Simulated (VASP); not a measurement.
SiO2, a slab with vacuum:

```
Si O
1.0
     2.59897    0.00000    0.00000
    -1.29948    2.25077    0.00000
     0.00000    0.00000   28.12908
Si O
1 2
Direct
  0.33333 0.66667 0.31995
  0.66667 0.33333 0.35799
  0.66667 0.33333 0.28192
```

Base run:

```yaml
Program: VASP 6.6.1
Functional: r2SCAN
Potentials_or_basis: VASP PAW PBE potentials, release 64 (Si, O)
Cutoff: 520 eV
k_mesh: 12 × 12 × 1
Occupations: gaussian, width 0.01 eV
Spin: no spin polarisation
```

Its results: band gap on the k mesh 4.22 eV (least direct gap 4.89 eV); largest force 0.046 eV/Å.

Problem. The run is repeated on the same cell with these changes: functional from r2SCAN to LDA; potentials or basis from VASP PAW PBE potentials, release 64 (Si, O) to VASP PAW LDA potentials, release 64 (Si, O). What comes out?

Solution. Band gap on the k mesh 3.40 eV (least direct gap 4.00 eV); largest force 0.110 eV/Å.

Caveats: the PAW data sets were made with another functional, which shifts forces and pressure a little (at least some runs).

A k mesh can miss the band edges.

Wall-clock times with 3 atoms in the input: LDA single point, 1.7 min; r2SCAN single point, 9.1 min. They ran on one MPI rank of Intel Xeon Platinum 8259CL (Skylake/Cascade Lake). Launch command: `mpirun -np 1 vasp_std > vasp.out`. This isn't a like-for-like benchmark. The hosts were shared with other jobs.
